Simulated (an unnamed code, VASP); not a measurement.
One calculation of Cs3Ir, two programs

The input INCAR:

```
SYSTEM = Cs3Ir
ALGO = Fast
EDIFF = 1E-6
EDIFFG = -0.04
ENCUT = 600
GGA = PE
IBRION = 2
ISIF = 3
ISMEAR = 0
LASPH = .TRUE.
LCHARG = .FALSE.
LREAL = .FALSE.
LWAVE = .FALSE.
NELM = 60
NSW = 90
PREC = Accurate
SIGMA = 0.1
```

Contents of KPOINTS:

```
k-points
0
G
  3 3 4
  0 0 0
```

The input POSCAR:

```
Cs3Ir
1.0
    7.5894653935      0.0000000000      0.0000000000
   -3.7947326968      6.5726698319      0.0000000000
    0.0000000000      0.0000000000      6.0917169745
Cs Ir
6 2
Direct
    0.8330000000      0.6660000000      0.2500000000
    0.1670000000      0.8330000000      0.7500000000
    0.3340000000      0.1670000000      0.2500000000
    0.1670000000      0.3340000000      0.7500000000
    0.8330000000      0.1670000000      0.2500000000
    0.6660000000      0.8330000000      0.7500000000
    0.3333333333      0.6666666667      0.2500000000
    0.6666666667      0.3333333333      0.7500000000
```

Input for the unnamed code:

```yaml
crystal:
  lattice:
    - [7.5894653935, 0.0, 0.0]
    - [-3.7947326968, 6.5726698319, 0.0]
    - [0.0, 0.0, 6.0917169745]
  atoms:
    - { symbol: Cs, position: [0.833, 0.666, 0.25] }
    - { symbol: Cs, position: [0.167, 0.833, 0.75] }
    - { symbol: Cs, position: [0.334, 0.167, 0.25] }
    - { symbol: Cs, position: [0.167, 0.334, 0.75] }
    - { symbol: Cs, position: [0.833, 0.167, 0.25] }
    - { symbol: Cs, position: [0.666, 0.833, 0.75] }
    - { symbol: Ir, position: [0.3333333333, 0.6666666667, 0.25] }
    - { symbol: Ir, position: [0.6666666667, 0.3333333333, 0.75] }
basis:
  ecutwfc: 420
kpoints:
  mp_grid: { grid: [3, 3, 4] }
hamiltonian:
  xc: pbe
scf:
  occupations: { method: gaussian, width: 0.1 }
  lower_state_search: "off"
output:
  forces: true
  stress: true
  eigenvalues: true
relax:
  adjacent_minimum: "off"
  f_tol: 0.04
  max_steps: 70
  cell: { stress_tol: 0.4 }
```

Alike in both runs: task relaxation of cell and atoms; functional PBE; k mesh 3 × 3 × 4; occupations gaussian, width 0.1 eV; no spin polarisation.

```csv
,VASP,unnamed code
version,VASP 6.6.1,unnamed code
potentials or method,"VASP PAW PBE potentials, release 64 (Cs_sv, Ir), cutoff 600 eV","scalar-relativistic, plane waves, PAW"
valence electrons in the cell,72,88
```

|  | VASP | unnamed code | unnamed code less VASP |
| --- | --- | --- | --- |
| gap on the k mesh at the Fermi level, each at its own relaxed structure (eV) | none | none | - |
| relaxed volume (Å³/atom) | 53.13 | 51.47 | -1.652 |
| relaxed cell length with the largest relative difference (Å) | 10.204 | 10.058 | -0.1460 |

A gap of «none» marks a metal or a gap that the smearing closes. VASP's potentials hold 72 valence electrons a cell and the unnamed code's 88, so a difference there can come from the potentials and not from the codes.

Spin-orbit coupling is off throughout. Noted on VASP's run: the volume moved by over 15 %.

Cost of the runs:

|  | unnamed code | VASP |
| --- | --- | --- |
| wall time | 193 s | not given |
| run on | 1 thread | 1 core |
| processor | Arm Neoverse V2 | Intel Xeon 6975P-C (Granite Rapids) |
| launch command | `dft run input.yaml --threads 1 --pin off --max-ram 2560MiB --backend cpu --events-out ev --progress --plain --runs-dir out` | `mpirun -np 1 vasp_std > vasp.out` |

Each run was timed once on a shared host, so it is rough. The unnamed code's time covers its whole relaxation, of 15 steps. The unnamed code was a development build.
